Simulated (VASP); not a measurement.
## MgO: single point with PBE

MgO:

```
Mg O
1.0
     0.00000    2.12680    2.12680
     2.12680    0.00000    2.12680
     2.12680    2.12680    0.00000
Mg O
1 1
Direct
  0.00000 0.00000 0.00000
  0.50000 0.50000 0.50000
```

```yaml
Program: VASP 6.6.1
Task: single point
Functional: PBE
Potentials_or_basis: VASP PAW PBE potentials, release 64 (Mg, O)
Cutoff: 600 eV
k_mesh: 11 × 11 × 11
Occupations: gaussian, width 0.01 eV
Spin: no spin polarisation
Dipole_correction: no
Further_INCAR_settings: ALGO = Normal; EDIFF = 1e-06; NBANDS = 11
```

The pressure is -1.0 GPa and the band gap on the k mesh is 4.45 eV.

Levels at points of the mesh, in eV from the valence-band top:
| k point | band 1 | band 2 | band 3 | band 4 | band 5 | band 6 | band 7 | band 8 |
| --- | --- | --- | --- | --- | --- | --- | --- | --- |
| (0.00, 0.00, 0.00) | -17.11 | 0.00 | 0.00 | 0.00 | 4.45 | 15.63 | 15.63 | 15.63 |

Wall time 13 s on 1 thread of Intel Xeon 8259CL (shared host), peak memory 0.15 GiB.
